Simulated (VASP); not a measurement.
# La3Ti (Pm-3m) in VASP: a series of runs

La3Ti is run at these levels: PBE; tasks: single point, relaxation of cell and atoms.

Everything below comes from runs of VASP 6.6.1. Logs are shortened: lines on timing, memory, paths and dates and some standing lists are left out, and cuts for length are marked.

### 1 The cell of the first run

It takes space group Pm-3m (No. 221, cubic). Conventional cell: a = 4.982 Å, b = 4.982 Å, c = 4.982 Å, α = 90.00°, β = 90.00°, γ = 90.00°. Within 4.6 Å of Ti (site symmetry m-3m) lie 12 La at 3.52 Å. La (site symmetry 4/mmm) has 4 Ti at 3.52 Å and 8 La at 3.52 Å within 4.6 Å.

### 2 Single point, PBE

INCAR reads:

```
SYSTEM = La3Ti
  PREC = Accurate
  ENCUT = 500
  EDIFF = 1E-6
  ISMEAR = -1
  SIGMA = 0.05
  LREAL = .FALSE.
  LASPH = .TRUE.
  NELM = 200
  ALGO = Normal
  ISIF = 2
  LWAVE = .FALSE.
  LCHARG = .FALSE.
  GGA = PE
  NBANDS = 30
  GGA_COMPAT = .FALSE.
  LMAXMIX = 6
```

KPOINTS reads:

```
Automatic mesh
0
G
  5 5 5
  0 0 0
```

POSCAR reads:

```
La3Ti
1.0
    4.9817033294      0.0000000000      0.0000000000
    0.0000000000      4.9817033294      0.0000000000
    0.0000000000      0.0000000000      4.9817033294
Ti La
1 3
Direct
    0.0000000000      0.0000000000      0.0000000000
    0.0000000000      0.5000000000      0.5000000000
    0.5000000000      0.0000000000      0.5000000000
    0.5000000000      0.5000000000      0.0000000000
```

Potentials or basis: VASP PAW PBE potentials, release 64 (Ti_sv, La).

The run is started by

```
$ cat potpaw_PBE.64/Ti_sv/POTCAR potpaw_PBE.64/La/POTCAR > POTCAR
$ mpirun -np 1 vasp_std > vasp.out
```

OUTCAR:

```text
SYSTEM = La3Ti
   PREC = Accurate
   ENCUT = 500
   EDIFF = 1E-6
   ISMEAR = -1
   LREAL = .FALSE.
   LASPH = .TRUE.
   NELM = 200
   ISIF = 2
   GGA = PE

 ion  position               nearest neighbor table
   1  0.000  0.000  0.000-
   2  0.000  0.500  0.500-   3 3.52   4 3.52   4 3.52   3 3.52   3 3.52   4 3.52   4 3.52   3 3.52

   3  0.500  0.000  0.500-   2 3.52   4 3.52   4 3.52   2 3.52   4 3.52   4 3.52   2 3.52   2 3.52

   4  0.500  0.500  0.000-   2 3.52   3 3.52   2 3.52   3 3.52   3 3.52   3 3.52   2 3.52   2 3.52

  LATTYP: Found a simple cubic cell.
 ALAT       =     4.9817033294

  Lattice vectors:

 A1 = (   4.9817033294,   0.0000000000,   0.0000000000)
 A2 = (   0.0000000000,   4.9817033294,   0.0000000000)
 A3 = (   0.0000000000,   0.0000000000,   4.9817033294)

Analysis of symmetry for initial positions (statically):
=====================================================================
 Subroutine PRICEL returns:
 Original cell was already a primitive cell.

 Routine SETGRP: Setting up the symmetry group for a
 simple cubic supercell.

 Subroutine GETGRP returns: Found 48 space group operations
 (whereof 48 operations were pure point group operations)
 out of a pool of 48 trial point group operations.

The static configuration has the point symmetry O_h .

Analysis of symmetry for dynamics (positions and initial velocities):
=====================================================================
 Subroutine PRICEL returns:
 Original cell was already a primitive cell.

 Routine SETGRP: Setting up the symmetry group for a
 simple cubic supercell.

 Subroutine GETGRP returns: Found 48 space group operations
 (whereof 48 operations were pure point group operations)
 out of a pool of 48 trial point group operations.

The dynamic configuration has the point symmetry O_h .

 Subroutine INISYM returns: Found 48 space group operations
 (whereof 48 operations are pure point group operations),
 and found     1 'primitive' translations

----------------------------------------------------------------------------------------

                                     Primitive cell

[... 71 lines left out ...]
   ISTART =      0    job   : 0-new  1-cont  2-samecut
   ICHARG =      2    charge: 1-file 2-atom 10-const
   ISPIN  =      1    spin polarized calculation?
   LNONCOLLINEAR =      F non collinear calculations
   LSORBIT =      F    spin-orbit coupling
   LASPH  =      T    aspherical Exc in radial PAW
   ENCUT  =  500.0 eV  36.75 Ry    6.06 a.u.   9.08  9.08  9.08*2*pi/ulx,y,z
   NELM   =    200;   NELMIN=  2; NELMDL= -5     # of ELM steps
   EDIFF  = 0.1E-05   stopping-criterion for ELM
   LREAL  =      F    real-space projection
   EDIFFG = 0.1E-04   stopping-criterion for IOM
   NSW    =      0    number of steps for IOM
   IBRION =     -1    ionic relax: 0-MD 1-quasi-New 2-CG
   NFREE  =      0    steps in history (QN), initial steepest desc. (CG)
   ISIF   =      2    stress and relaxation
   ISYM   =      2    0-nonsym 1-usesym 2-fastsym
   POTIM  = 0.5000    time-step for ionic-motion
   TEBEG  =    0.0;   TEEND  =   0.0 temperature during run
   PSTRESS=    0.0 pullay stress
   NELECT =      45.0000    total number of electrons
   NUPDOWN=      -1.0000    fix difference up-down
   EMIN   =  10.00;   EMAX   =-10.00  energy-range for DOS
   EFERMI =   0.00;   METHOD = LEGACY
   ISMEAR =    -1;   SIGMA  =   0.05  broadening in eV -4-tet -1-fermi 0-gaus
   EFERMI_NEDOS =   21; number of points for ismear=-14 and -15
   IALGO  =     38    algorithm
   IMIX   =      4    mixing-type and parameters
     AMIX     =   0.40;   BMIX     =  1.00
     AMIX_MAG =   1.60;   BMIX_MAG =  1.00
  volume/ion in A,a.u.               =      30.91       208.58
  Fermi-wavevector in a.u.,A,eV,Ry     =   1.168874  2.208852 18.589193  1.366267
  Thomas-Fermi vector in A             =   2.305355
   LORBIT       =      0    0 simple, 1 ext, 2 COOP (PROOUT), +10 PAW based schemes
   GGA     = PE    functional components
   LHFCALC =     F    Hartree Fock is set to
   AEXX    =    0.0000 exact exchange contribution
   IVDW    =     0    specifies the selected vdW correction
   LEPSILON=     F    determine dielectric tensor
   LRPA    =     F    only Hartree local field effects (RPA)
 non-spin polarized calculation
  energy-cutoff  :      500.00
  volume of cell :      123.63
 maximum number of plane-waves:      3153
   NGX = 19   NGY = 19   NGZ = 19

 number of electron      45.0000011 magnetization

 Free energy of the ion-electron system (eV)
  ---------------------------------------------------
  ext. energy  EPLUGINS =         0.00000000
  ---------------------------------------------------
  free energy    TOTEN  =       -21.52412322 eV

  energy without entropy =      -21.47153384  energy(sigma->0) =      -21.49782853

 E-fermi :   8.2524     XC(G=0): -10.0239

 val. band max:        8.1919960477   @ k =   0.4000   0.2000   0.2000
 cond. band min:       8.2593594062   @ k =   0.4000   0.4000   0.0000
 fundamental gap:      0.0673633585
 Fermi energy:         8.2524099131

 k-point     1 :       0.0000    0.0000    0.0000
  band No.  band energies     occupation
      1     -49.0308      2.00000
      2     -25.2649      2.00000
      3     -25.2649      2.00000
      4     -25.2649      2.00000
      5     -24.3909      2.00000
      6     -24.0003      2.00000
[... 319 lines left out ...]
     29       9.7818      0.00000
     30       9.8074      0.00000

------------------------ aborting loop because EDIFF is reached ----------------------------------------

  FORCE on cell =-STRESS in cart. coord.  units (eV):
  Direction    XX          YY          ZZ          XY          YZ          ZX
  --------------------------------------------------------------------------------------
  -------------------------------------------------------------------------------------
  Total        0.0290787      0.0290787      0.0290787      0.0000000     -0.0000000      0.0000000
  in kB        0.3768354      0.3768354      0.3768354      0.0000000     -0.0000000      0.0000000
  external PRESSURE =       0.3768354 kB  Pullay stress =       0.0000000 kB

 VOLUME and BASIS-vectors are now :
 -----------------------------------------------------------------------------
  energy-cutoff  :      500.00
  volume of cell :      123.63
      direct lattice vectors                 reciprocal lattice vectors
     4.981703329  0.000000000  0.000000000     0.200734555  0.000000000  0.000000000
     0.000000000  4.981703329  0.000000000     0.000000000  0.200734555  0.000000000
     0.000000000  0.000000000  4.981703329     0.000000000  0.000000000  0.200734555

 POSITION                                       TOTAL-FORCE (eV/Angst)
 -----------------------------------------------------------------------------------
      0.00000      0.00000      0.00000         0.000000      0.000000      0.000000
      0.00000      2.49085      2.49085         0.000000      0.000000      0.000000
      2.49085      0.00000      2.49085         0.000000      0.000000      0.000000
      2.49085      2.49085      0.00000         0.000000      0.000000      0.000000
 -----------------------------------------------------------------------------------
    total drift:                                0.000000      0.000000      0.000000

  FREE ENERGIE OF THE ION-ELECTRON SYSTEM (eV)
  ---------------------------------------------------
  free  energy   TOTEN  =       -21.5241232242 eV

  energy  without entropy=      -21.4715338429  energy(sigma->0) =      -21.49782853
```

OSZICAR:

```text
N       E                     dE             d eps       ncg     rms          rms(c)
DAV:   1     0.559282609731E+03    0.55928E+03   -0.16029E+04   608   0.204E+03
DAV:   2     0.844763238071E+02   -0.47481E+03   -0.46448E+03   832   0.453E+02
DAV:   3    -0.105964208566E+02   -0.95073E+02   -0.92874E+02   990   0.211E+02
[... 12 lines left out ...]
DAV:  16    -0.215241709125E+02    0.12830E-04   -0.92827E-04   992   0.120E-01    0.605E-02
DAV:  17    -0.215241238450E+02    0.47068E-04   -0.15796E-04   880   0.637E-02    0.155E-02
DAV:  18    -0.215241239778E+02   -0.13283E-06   -0.45720E-05   928   0.365E-02    0.952E-03
DAV:  19    -0.215241229000E+02    0.10778E-05   -0.74020E-06   720   0.177E-02    0.169E-03
DAV:  20    -0.215241232242E+02   -0.32420E-06   -0.34137E-07   480   0.828E-03
   1 F= -.21524123E+02 E0= -.21497829E+02  d E =-.525894E-01
```

Run time: 2.2 min. Hardware: 1 thread of Intel Xeon 8481C, shared host; peak memory 0.22 GiB.

Results:

```yaml
Free_energy: -21.5241 eV
Pressure: 0.0 GPa
Band_gap_on_the_k_mesh: zero (an odd number of electrons rules out a gap without spin polarisation)
```

Levels at points of the mesh, in eV from the Fermi level:
| k point | band 19 | band 20 | band 21 | band 22 | band 23 | band 24 | band 25 | band 26 | band 27 | band 28 |
| --- | --- | --- | --- | --- | --- | --- | --- | --- | --- | --- |
| (0.00, 0.00, 0.00) | -1.80 | -1.80 | -1.47 | -1.47 | -1.47 | 1.02 | 1.02 | 1.02 | 1.68 | 1.81 |

Caveat: spin-orbit coupling is left out, which moves the levels of the heavy elements.

### 3 Relaxation of cell and atoms, PBE

This run uses another cell than the first one, of 28.88 Å³/atom.

INCAR reads:

```
PREC     = Accurate       # precision mode
ENCUT    = 500            # plane-wave cutoff, eV
EDIFF    = 1E-7           # SCF threshold, eV
ISMEAR   = -1             # smearing method
SIGMA    = 0.05           # smearing width, eV
LREAL    = False          # projectors in reciprocal space
LASPH    = True           # aspherical terms in the spheres
NELM     = 200            # most SCF steps
ALGO     = Normal         # electronic algorithm
ISIF     = 3              # what is computed and relaxed
LWAVE    = False          # write WAVECAR
LCHARG   = False          # write CHGCAR
GGA      = PE             # functional
IBRION   = 2              # ionic algorithm
NSW      = 60             # ionic steps
EDIFFG   = -0.03          # ionic threshold
GGA_COMPAT= False        
NELMIN   = 4            
LMAXMIX  = 6              # l up to which the mixer works
```

KPOINTS reads:

```
regular mesh
0
Gamma
  5 5 5
```

POSCAR reads:

```
La3Ti
1.0
    4.8700000000      0.0000000000      0.0000000000
    0.0000000000      4.8700000000      0.0000000000
    0.0000000000      0.0000000000      4.8700000000
Ti La
1 3
Direct
    0.0000000000      0.0000000000      0.0000000000
    0.0000000000      0.5000000000      0.5000000000
    0.5000000000      0.0000000000      0.5000000000
    0.5000000000      0.5000000000      0.0000000000
```

Potentials or basis: VASP PAW PBE potentials, release 64 (Ti_sv, La).

The run is started by

```
$ cat potpaw_PBE.64/Ti_sv/POTCAR potpaw_PBE.64/La/POTCAR > POTCAR
$ mpirun -np 1 vasp_std > vasp.out
```

OUTCAR:

```text
PREC = Accurate
   ENCUT = 500
   EDIFF = 1E-7
   ISMEAR = -1
   LREAL = False
   LASPH = True
   NELM = 200
   ISIF = 3
   GGA = PE
   IBRION = 2
   NSW = 60
   EDIFFG = -0.03
   NELMIN = 4

 ion  position               nearest neighbor table
   1  0.000  0.000  0.000-
   2  0.000  0.500  0.500-   3 3.44   4 3.44   4 3.44   3 3.44   3 3.44   4 3.44   4 3.44   3 3.44

   3  0.500  0.000  0.500-   2 3.44   4 3.44   4 3.44   2 3.44   4 3.44   4 3.44   2 3.44   2 3.44

   4  0.500  0.500  0.000-   2 3.44   3 3.44   2 3.44   3 3.44   3 3.44   3 3.44   2 3.44   2 3.44

  LATTYP: Found a simple cubic cell.
 ALAT       =     4.8700000000

  Lattice vectors:

 A1 = (   4.8700000000,   0.0000000000,   0.0000000000)
 A2 = (   0.0000000000,   4.8700000000,   0.0000000000)
 A3 = (   0.0000000000,   0.0000000000,   4.8700000000)

Analysis of symmetry for initial positions (statically):
=====================================================================
 Subroutine PRICEL returns:
 Original cell was already a primitive cell.

 Routine SETGRP: Setting up the symmetry group for a
 simple cubic supercell.

 Subroutine GETGRP returns: Found 48 space group operations
 (whereof 48 operations were pure point group operations)
 out of a pool of 48 trial point group operations.

The static configuration has the point symmetry O_h .

Analysis of symmetry for dynamics (positions and initial velocities):
=====================================================================
 Subroutine PRICEL returns:
 Original cell was already a primitive cell.

 Routine SETGRP: Setting up the symmetry group for a
[... 167 lines left out ...]
      0.00000      0.00000      0.00000         0.000000      0.000000      0.000000
      0.00000      2.43500      2.43500         0.000000      0.000000      0.000000
      2.43500      0.00000      2.43500         0.000000      0.000000      0.000000
      2.43500      2.43500      0.00000         0.000000      0.000000      0.000000
 -----------------------------------------------------------------------------------
    total drift:                                0.000000      0.000000      0.000000

  FREE ENERGIE OF THE ION-ELECTRON SYSTEM (eV)
  ---------------------------------------------------
  free  energy   TOTEN  =       -21.4530244091 eV

  energy  without entropy=      -21.3988307368  energy(sigma->0) =      -21.42592757

--------------------------------------- Ionic step        2  -------------------------------------------

 number of electron      45.0000007 magnetization

 Free energy of the ion-electron system (eV)
  ---------------------------------------------------
  ext. energy  EPLUGINS =         0.00000000
  ---------------------------------------------------
  free energy    TOTEN  =       -21.52147146 eV

  energy without entropy =      -21.46888077  energy(sigma->0) =      -21.49517612

 E-fermi :   8.2112     XC(G=0): -10.0064

 val. band max:        8.1488154630   @ k =   0.4000   0.2000   0.2000
 cond. band min:       8.2173506646   @ k =   0.4000   0.4000   0.0000
 fundamental gap:      0.0685352015
 Fermi energy:         8.2112040776

 k-point     1 :       0.0000    0.0000    0.0000
  band No.  band energies     occupation
      1     -49.0777      2.00000
      2     -25.3118      2.00000
      3     -25.3118      2.00000
      4     -25.3118      2.00000
      5     -24.4366      2.00000
      6     -24.0520      2.00000
[... 289 lines left out ...]
     26       9.1736      0.00000
     27       9.3138      0.00000

------------------------ aborting loop because EDIFF is reached ----------------------------------------

  FORCE on cell =-STRESS in cart. coord.  units (eV):
  Direction    XX          YY          ZZ          XY          YZ          ZX
  --------------------------------------------------------------------------------------
  -------------------------------------------------------------------------------------
  Total       -0.0997218     -0.0997218     -0.0997218      0.0000000      0.0000000     -0.0000000
  in kB       -1.2869744     -1.2869744     -1.2869744      0.0000000      0.0000000     -0.0000000
  external PRESSURE =      -1.2869744 kB  Pullay stress =       0.0000000 kB

 VOLUME and BASIS-vectors are now :
 -----------------------------------------------------------------------------
  energy-cutoff  :      500.00
  volume of cell :      124.15
      direct lattice vectors                 reciprocal lattice vectors
     4.988579113  0.000000000 -0.000000000     0.200457881  0.000000000  0.000000000
     0.000000000  4.988579113 -0.000000000     0.000000000  0.200457881  0.000000000
     0.000000000  0.000000000  4.988579113     0.000000000  0.000000000  0.200457881

 POSITION                                       TOTAL-FORCE (eV/Angst)
 -----------------------------------------------------------------------------------
      0.00000      0.00000      0.00000         0.000000      0.000000      0.000000
      0.00000      2.49429      2.49429         0.000000      0.000000      0.000000
      2.49429      0.00000      2.49429         0.000000      0.000000      0.000000
      2.49429      2.49429     -0.00000         0.000000      0.000000      0.000000
 -----------------------------------------------------------------------------------
    total drift:                                0.000000      0.000000      0.000000

  FREE ENERGIE OF THE ION-ELECTRON SYSTEM (eV)
  ---------------------------------------------------
  free  energy   TOTEN  =       -21.5214714563 eV

  energy  without entropy=      -21.4688807738  energy(sigma->0) =      -21.49517612

 reached required accuracy - stopping structural energy minimisation
```

OSZICAR:

```text
N       E                     dE             d eps       ncg     rms          rms(c)
DAV:   1     0.570635825648E+03    0.57064E+03   -0.15915E+04   564   0.231E+03
DAV:   2     0.968672483230E+02   -0.47377E+03   -0.46674E+03   780   0.529E+02
DAV:   3    -0.837637004905E+01   -0.10524E+03   -0.10357E+03   951   0.258E+02
[... 33 lines left out ...]
DAV:  14    -0.215214719298E+02    0.14060E-05   -0.18235E-05   992   0.242E-02    0.866E-03
DAV:  15    -0.215214716940E+02    0.23576E-06   -0.17777E-06   653   0.679E-03    0.528E-03
DAV:  16    -0.215214715689E+02    0.12514E-06   -0.59236E-06   728   0.101E-02    0.423E-03
DAV:  17    -0.215214714346E+02    0.13434E-06   -0.82649E-07   586   0.749E-03    0.179E-03
DAV:  18    -0.215214714563E+02   -0.21748E-07   -0.15890E-07   407   0.334E-03
   2 F= -.21521471E+02 E0= -.21495176E+02  d E =-.684470E-01
```

CONTCAR:

```text
La3Ti
   1.00000000000000
     4.9885791125636860    0.0000000000000000   -0.0000000000000000
     0.0000000000000000    4.9885791125636860   -0.0000000000000000
     0.0000000000000000    0.0000000000000000    4.9885791125636860
  Ti              La
     1     3
Direct
     0.0000000000000000    0.0000000000000000    0.0000000000000000
     0.0000000000000000    0.5000000000000000    0.5000000000000000
     0.5000000000000000    0.0000000000000000    0.5000000000000000
     0.5000000000000000    0.5000000000000000    0.0000000000000000

  0.00000000E+00  0.00000000E+00  0.00000000E+00
  0.00000000E+00  0.00000000E+00  0.00000000E+00
  0.00000000E+00  0.00000000E+00  0.00000000E+00
  0.00000000E+00  0.00000000E+00  0.00000000E+00
```

Wall time 2.5 min (1 thread of Intel Xeon 8481C, shared host); peak memory 0.24 GiB.

What came out:

```yaml
Free_energy: -21.5215 eV
Relaxed_volume: 31.04 Å³/atom
Relaxed_cell: a = 4.989 Å, b = 4.989 Å, c = 4.989 Å, α = 90.00°, β = 90.00°, γ = 90.00°
Space_group_after_relaxing_to_0.1_Å: Pm-3m (No. 221)
Energy_gained_by_relaxing: 17.1 meV/atom
Ionic_steps: 2
Pressure_after_relaxing: -0.1 GPa
Band_gap_on_the_k_mesh: zero (an odd number of electrons rules out a gap without spin polarisation)
```

The path:
```csv
step,energy change (eV),largest force (eV/Å),pressure (GPa),volume (Å³)
1,0.0000,0.0000,2.80,115.50
2,-0.0684,0.0000,-0.13,124.15
```

Final structure:
```
Ti La
1.0
     4.98858    0.00000    0.00000
     0.00000    4.98858    0.00000
     0.00000    0.00000    4.98858
Ti La
1 3
Direct
  0.00000 0.00000 0.00000
  0.00000 0.50000 0.50000
  0.50000 0.00000 0.50000
  0.50000 0.50000 0.00000
```

Levels at points of the mesh, in eV from the Fermi level:
| k point | band 20 | band 21 | band 22 | band 23 | band 24 | band 25 | band 26 | band 27 |
| --- | --- | --- | --- | --- | --- | --- | --- | --- |
| (0.00, 0.00, 0.00) | -1.79 | -1.46 | -1.46 | -1.46 | 1.01 | 1.01 | 1.01 | 1.68 |

Caveat: spin-orbit coupling is left out, which moves the levels of the heavy elements.

The gap in the log of VASP goes by the Fermi energy; the results here count the filled bands.